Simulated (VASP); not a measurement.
# Si2W (I4/mmm) in VASP: notebook

The runs below take Si2W through single point, with LDA, PBE-based screened hybrid with 10 % exact exchange.

Program: VASP 6.6.1. These are calculated values, not measurements. Logs are shortened: lines on timing, memory, paths and dates and some standing lists are left out, and cuts for length are marked.

**1. The cell of the first run**

It takes space group I4/mmm (No. 139, tetragonal). Conventional cell: a = 3.214 Å, b = 3.214 Å, c = 7.830 Å, α = 90.00°, β = 90.00°, γ = 90.00°. W (site symmetry 4/mmm) has 10 Si at 2.62 Å and 4 W at 3.21 Å within 3.4 Å. Si (site symmetry 4mm) has 9 Si at 2.59 to 3.21 Å and 5 W at 2.62 Å within 3.4 Å.

**2. Single point, LDA, non-collinear spin, zero start, spin-orbit coupling**

The input, INCAR:

```
  ALGO = Normal
  EDIFF = 1E-7
  ENCUT = 520
  GGA_COMPAT = F
  ISIF = 2
  ISMEAR = -1
  LASPH = T
  LCHARG = T
  LMAXMIX = 4
  LORBIT = 11
  LORBMOM = T
  LREAL = F
  LSORBIT = T
  LVHAR = T
  LWAVE = F
  MAGMOM = 0 0 0 0 0 0 0 0 0
  NBANDS = 35
  NELM = 150
  PREC = Accurate
  SIGMA = 0.05
```

The input, KPOINTS:

```
k-points
0
Gamma
  9 9 9
```

The input, POSCAR:

```
Si2W
1.0
   -1.6069000000      1.6069000000      3.9149500000
    1.6069000000     -1.6069000000      3.9149500000
    1.6069000000      1.6069000000     -3.9149500000
W Si
1 2
Direct
    0.0000000000      0.0000000000      0.0000000000
    0.6653000000      0.6653000000      0.0000000000
    0.3347000000      0.3347000000      0.0000000000
```

Potentials or basis: VASP PAW LDA potentials, release 64 (W_sv, Si).

The run is started by

```bash
$ cat potpaw_LDA.64/W_sv/POTCAR potpaw_LDA.64/Si/POTCAR > POTCAR
$ mpirun -np 1 vasp_ncl > vasp.out
```

OUTCAR:

```text
EDIFF = 1E-7
   ENCUT = 520
   ISIF = 2
   ISMEAR = -1
   LASPH = T
   LORBIT = 11
   LREAL = F
   LSORBIT = T
   NELM = 150
   PREC = Accurate

 ion  position               nearest neighbor table
   1  0.000  0.000  0.000-   2 2.62   2 2.62   2 2.62   3 2.62   2 2.62   3 2.62   3 2.62   3 2.62
                             2 2.62   3 2.62
   2  0.665  0.665  0.000-   3 2.59   1 2.62   1 2.62   1 2.62   1 2.62   1 2.62   3 2.63   3 2.63
                             3 2.63   3 2.63
   3  0.335  0.335  0.000-   2 2.59   1 2.62   1 2.62   1 2.62   1 2.62   1 2.62   2 2.63   2 2.63
                             2 2.63   2 2.63

  LATTYP: Found a body centered tetragonal cell.
 ALAT       =     3.2138000000
 C/A-ratio  =     2.4363370465

  Lattice vectors:

 A1 = (  -1.6069000000,   1.6069000000,   3.9149500000)
 A2 = (   1.6069000000,  -1.6069000000,   3.9149500000)
 A3 = (   1.6069000000,   1.6069000000,  -3.9149500000)

Analysis of symmetry for initial positions (statically):
=====================================================================
 Subroutine PRICEL returns:
 Original cell was already a primitive cell.

 Routine SETGRP: Setting up the symmetry group for a
 body centered tetragonal supercell.

 Subroutine GETGRP returns: Found 16 space group operations
 (whereof 16 operations were pure point group operations)
 out of a pool of 16 trial point group operations.

The static configuration has the point symmetry D_4h.

Analysis of symmetry for dynamics (positions and initial velocities):
=====================================================================
 Subroutine PRICEL returns:
 Original cell was already a primitive cell.

 Routine SETGRP: Setting up the symmetry group for a
 body centered tetragonal supercell.

 Subroutine GETGRP returns: Found 16 space group operations
 (whereof 16 operations were pure point group operations)
 out of a pool of 16 trial point group operations.

The dynamic configuration has the point symmetry D_4h.

Analysis of structural, dynamic, and magnetic symmetry:
=====================================================================
 Subroutine PRICEL returns:
 Original cell was already a primitive cell.

 Routine SETGRP: Setting up the symmetry group for a
 body centered tetragonal supercell.

 Subroutine GETGRP returns: Found 16 space group operations
[... 1076 lines left out ...]
      0.00000      0.00000      0.00000         0.000000      0.000000      0.000000
      0.00000      0.00000      5.20923        -0.000000     -0.000000     -0.065657
      0.00000      0.00000      2.62067        -0.000000     -0.000000      0.065657
 -----------------------------------------------------------------------------------
    total drift:                               -0.000000      0.000000     -0.000000

  FREE ENERGIE OF THE ION-ELECTRON SYSTEM (eV)
  ---------------------------------------------------
  free  energy   TOTEN  =       -28.1352463078 eV

  energy  without entropy=      -28.1324695241  energy(sigma->0) =      -28.13385792

 orbital moment (x)

 # of ion     p       d       tot
 ----------------------------------------
  1         0.000   0.000   0.000
  2         0.000   0.000   0.000
  3         0.000   0.000   0.000
 ----------------------------------------
            0.000   0.000   0.000

 orbital moment (y)

 # of ion     p       d       tot
 ----------------------------------------
  1         0.000  -0.000  -0.000
  2         0.000   0.000   0.000
  3         0.000   0.000   0.000
 ----------------------------------------
            0.000  -0.000   0.000

 orbital moment (z)

 # of ion     p       d       tot
 ----------------------------------------
  1        -0.000   0.000  -0.000
  2         0.000   0.000   0.000
  3        -0.000   0.000  -0.000
 ----------------------------------------
           -0.000   0.000  -0.000

 Spin-Orbit-Coupling matrix elements

 Ion:    1  E_soc:     -1.5656208
 l=   1
     0.0000000    -0.2315132    -0.2320912
    -0.2315132     0.0000000    -0.2315132
    -0.2320912    -0.2315132     0.0000000
 l=   2
     0.0000000    -0.0061429     0.0000000    -0.0061429    -0.0232108
    -0.0061429     0.0000000    -0.0169727    -0.0066606    -0.0057951
     0.0000000    -0.0169727     0.0000000    -0.0169727     0.0000000
    -0.0061429    -0.0066606    -0.0169727     0.0000000    -0.0057951
    -0.0232108    -0.0057951     0.0000000    -0.0057951     0.0000000
 l=   3
     0.0000000     0.0000000     0.0000000     0.0000000     0.0000000     0.0000000     0.0000000
     0.0000000     0.0000000     0.0000000     0.0000000     0.0000000     0.0000000     0.0000000
     0.0000000     0.0000000     0.0000000     0.0000000     0.0000000     0.0000000     0.0000000
     0.0000000     0.0000000     0.0000000     0.0000000     0.0000000     0.0000000     0.0000000
[... 29 lines left out ...]
 l=   2
     0.0000000     0.0000000     0.0000000     0.0000000     0.0000000
     0.0000000     0.0000000     0.0000000     0.0000000     0.0000000
     0.0000000     0.0000000     0.0000000     0.0000000     0.0000000
     0.0000000     0.0000000     0.0000000     0.0000000     0.0000000
     0.0000000     0.0000000     0.0000000     0.0000000     0.0000000
 l=   3
     0.0000000     0.0000000     0.0000000     0.0000000     0.0000000     0.0000000     0.0000000
     0.0000000     0.0000000     0.0000000     0.0000000     0.0000000     0.0000000     0.0000000
     0.0000000     0.0000000     0.0000000     0.0000000     0.0000000     0.0000000     0.0000000
     0.0000000     0.0000000     0.0000000     0.0000000     0.0000000     0.0000000     0.0000000
     0.0000000     0.0000000     0.0000000     0.0000000     0.0000000     0.0000000     0.0000000
     0.0000000     0.0000000     0.0000000     0.0000000     0.0000000     0.0000000     0.0000000
     0.0000000     0.0000000     0.0000000     0.0000000     0.0000000     0.0000000     0.0000000

 total charge

# of ion       s       p       d       tot
------------------------------------------
    1        2.317   6.308   3.645  12.270
    2        0.745   0.898   0.000   1.643
    3        0.745   0.898   0.000   1.643
--------------------------------------------------
tot          3.807   8.104   3.645  15.557

 magnetization (x)

# of ion       s       p       d       tot
------------------------------------------
    1        0.000   0.000   0.000   0.000
    2        0.000  -0.000   0.000  -0.000
    3        0.000  -0.000   0.000  -0.000
--------------------------------------------------
tot          0.000  -0.000   0.000  -0.000

 magnetization (y)

# of ion       s       p       d       tot
------------------------------------------
    1        0.000  -0.000   0.000  -0.000
    2        0.000   0.000   0.000   0.000
    3        0.000   0.000   0.000   0.000
--------------------------------------------------
tot          0.000   0.000   0.000   0.000

 magnetization (z)

# of ion       s       p       d       tot
------------------------------------------
    1        0.000   0.000  -0.000  -0.000
    2        0.000   0.000   0.000   0.000
    3        0.000   0.000   0.000   0.000
--------------------------------------------------
tot          0.000   0.000  -0.000  -0.000
```

OSZICAR:

```text
N       E                     dE             d eps       ncg     rms          rms(c)
DAV:   1     0.179537591834E+03    0.17954E+03   -0.10810E+04  5370   0.128E+03
DAV:   2    -0.193427548282E+02   -0.19888E+03   -0.18995E+03  5661   0.370E+02
DAV:   3    -0.288510391948E+02   -0.95083E+01   -0.92270E+01  6457   0.765E+01
DAV:   4    -0.290133029079E+02   -0.16226E+00   -0.16126E+00  6260   0.962E+00
DAV:   5    -0.290154920191E+02   -0.21891E-02   -0.21879E-02  6428   0.123E+00    0.255E+01
DAV:   6    -0.282591086990E+02    0.75638E+00   -0.23353E+00  6142   0.133E+01    0.891E+00
DAV:   7    -0.281628859806E+02    0.96223E-01   -0.20058E-01  5841   0.314E+00    0.475E+00
DAV:   8    -0.281365010876E+02    0.26385E-01   -0.36324E-02  6187   0.155E+00    0.942E-01
DAV:   9    -0.281356428157E+02    0.85827E-03   -0.18118E-03  6982   0.312E-01    0.255E-01
DAV:  10    -0.281352936474E+02    0.34917E-03   -0.23677E-04  6283   0.148E-01    0.109E-01
DAV:  11    -0.281352479331E+02    0.45714E-04   -0.79381E-05  6246   0.726E-02    0.399E-02
DAV:  12    -0.281352464558E+02    0.14773E-05   -0.46313E-06  6010   0.167E-02    0.127E-02
DAV:  13    -0.281352463279E+02    0.12790E-06   -0.62693E-07  6241   0.561E-03    0.598E-03
DAV:  14    -0.281352463078E+02    0.20084E-07   -0.46636E-08  3714   0.175E-03
   1 F= -.28135246E+02 E0= -.28133858E+02  d E =-.277678E-02  mag=    -0.0000     0.0000    -0.0000
```

stdout:

```text
POSCAR found type information on POSCAR W Si
 POSCAR found :  2 types and       3 ions
 scaLAPACK will be used
 LDA part: xc-table for (Slater(with rela. corr.)+CA(PZ))
 , standard interpolation
 POSCAR, INCAR and KPOINTS ok, starting setup
 FFT: planning ... GRIDC
 FFT: planning ... GRID_SOFT
 FFT: planning ... GRID
 WAVECAR not read
 entering main loop
```

It took 3.6 min on 1 thread of Intel Xeon 6975P-C (Granite Rapids), shared host; peak memory 0.37 GiB.

Results:

| Property | Result |
| --- | --- |
| Free energy | -28.1352 eV |
| Pressure | -4.7 GPa |
| Largest force | 0.066 eV/Å |
| Net moment | 0.00 μB per cell |
| Valence electrons inside the program's atomic spheres | W 12.27; Si 1.64 |

Forces on the atoms (eV/Å):
```
W    0.000  0.000  0.000
Si   0.000  0.000 -0.066
Si   0.000  0.000  0.066
```

Stress tensor (GPa, compression positive):
```
-4.58  0.00  0.00
 0.00 -4.58  0.00
 0.00  0.00 -4.99
```

Moments on the atoms (μB; x, y, z):
```
W   0.00 0.00 0.00
Si  0.00 0.00 0.00
Si  0.00 0.00 0.00
```

Caveat: the cell stands under tension.

**3. Single point, PBE-based screened hybrid with 10 % exact exchange**

POSCAR is that of step 2.

The input, INCAR.step1:

```
PREC = Accurate ; ENCUT = 450
EDIFF = 1E-5 ; ISMEAR = -1
SIGMA = 0.05 ; LREAL = False
LASPH = True ; NELM = 120
ALGO = Normal ; ISIF = 2
LWAVE = True ; LCHARG = False
NBANDS = 18 ; GGA = PE
GGA_COMPAT = False ; KPAR = 8
```

The input, INCAR.step2:

```
PREC = Accurate ; ENCUT = 450
EDIFF = 1E-6 ; ISMEAR = -1
SIGMA = 0.05 ; LREAL = False
LASPH = True ; NELM = 120
ALGO = Normal ; ISIF = 2
LWAVE = False ; LCHARG = False
GGA = PE ; LHFCALC = True
AEXX = 0.1 ; HFSCREEN = 0.2
PRECFOCK = Normal ; NBANDS = 18
ISTART = 1 ; GGA_COMPAT = False
KPAR = 8
```

The input, KPOINTS:

```
Automatic mesh
0
Gamma
  6 6 6
```

Potentials or basis: VASP PAW PBE potentials, release 64 (W_sv, Si).

The run is started by

```bash
$ cat potpaw_PBE.64/W_sv/POTCAR potpaw_PBE.64/Si/POTCAR > POTCAR
$ cp INCAR.step1 INCAR
$ mpirun -np 8 vasp_std > vasp.out
$ cp INCAR.step2 INCAR
$ mpirun -np 8 vasp_std > vasp.out
```

Run time: 8 min. Hardware: 8 MPI ranks of Intel Xeon 6975P-C (Granite Rapids), shared host; peak memory 0.28 GiB.

The run converged. Its results:

| Item | Value |
| --- | --- |
| Free energy | -26.3804 eV |
| Pressure | 0.7 GPa |
| Largest force | 0.017 eV/Å |
| Band gap on the k mesh | zero (bands 11 and 12 overlap by 1.35 eV) |

Forces in eV/Å, atoms in the order of the input:
```
W    0.000  0.000  0.000
Si   0.000  0.000  0.017
Si   0.000  0.000 -0.017
```

Stress tensor (GPa, compression positive):
```
0.80 0.00 0.00
0.00 0.80 0.00
0.00 0.00 0.55
```

Levels at points of the mesh, in eV from the Fermi level:
| k point | band 8 | band 9 | band 10 | band 11 | band 12 | band 13 | band 14 | band 15 |
| --- | --- | --- | --- | --- | --- | --- | --- | --- |
| (0.00, 0.00, 0.00) | -3.50 | -3.09 | -3.09 | 0.60 | 2.85 | 3.09 | 3.18 | 3.18 |
| (0.50, 0.00, 0.00) | -5.18 | -3.04 | -2.95 | -0.54 | 2.91 | 2.98 | 4.10 | 4.69 |
| (0.50, 0.50, 0.00) | -5.81 | -5.33 | -3.51 | -1.98 | 2.92 | 3.27 | 3.39 | 4.12 |
| (0.50, 0.50, 0.50) | -2.73 | -0.94 | -0.94 | -0.60 | -0.60 | 0.80 | 4.69 | 5.18 |

Caveat: the PAW data sets were made with another functional, which shifts forces and pressure a little; spin-orbit coupling is left out, which moves the levels of the heavy elements.
